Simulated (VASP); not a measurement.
Set up this calculation in VASP 6.6.1, as the native input.

- Task: single point
- Functional: LDA
- Potentials or basis: VASP PAW LDA potentials, release 64 (Al, Ru_pv)
- Cutoff: 520 eV
- k mesh: 20 × 20 × 20
- Occupations: gaussian, width 0.15 eV
- Spin: collinear spin, ferromagnetic start
- Starting moments: [0.0, 0.0, 0.938] μB
- Fixed moment: 0.9375 μB
- Dipole correction: no
- Further INCAR settings: ALGO = Normal; EDIFF = 1e-06; NBANDS = 21

The structure of Al2Ru lies in POSCAR:

```
Al2Ru
1.0
   -1.5494602062      1.5494602062      4.1753146703
    1.5494602062     -1.5494602062      4.1753146703
    1.5494602062      1.5494602062     -4.1753146703
Al Ru
2 1
Direct
    0.6590860915      0.6590860915      0.0000000000
    0.3409139085      0.3409139085      0.0000000000
    0.0000000000      0.0000000000      0.0000000000
```

The input as run:

INCAR

```
SYSTEM = Al2Ru
PREC = Accurate
ENCUT = 520
EDIFF = 1E-6
ISMEAR = 0
SIGMA = 0.15
LREAL = .FALSE.
LASPH = .TRUE.
NELM = 150
ALGO = Normal
ISIF = 2
LWAVE = .FALSE.
LCHARG = .TRUE.
ISPIN = 2
MAGMOM = 0 0 0.938
LORBIT = 11
NUPDOWN = 0.9375
LMAXMIX = 4
LVHAR = .TRUE.
NBANDS = 21
KPAR = 4
```

KPOINTS

```
Automatic mesh
0
G
  20 20 20
  0 0 0
```

Potentials or basis: VASP PAW LDA potentials, release 64 (Al, Ru_pv).

The run is started by

```bash
$ cat potpaw_LDA.64/Al/POTCAR potpaw_LDA.64/Ru_pv/POTCAR > POTCAR
$ mpirun -np 4 vasp_std > vasp.out
```

Results of the run:

The pressure is 3.4 GPa, the largest force is 0.217 eV/Å and the net moment is 0.94 μB per cell. The site moments are Al +0.04; Ru +0.57 μB and the valence electrons inside the program's atomic spheres are Al 0.84; Ru 12.87.

Caveat: the stress differs along the axes, from -0 to 5 GPa; the total moment is fixed, so each spin has its own Fermi level and the state may be an excited one.

It took 9.1 min on 4 MPI ranks on Oxide Virtual Turin-like Processor, on a shared host, peak memory 0.77 GiB a rank.
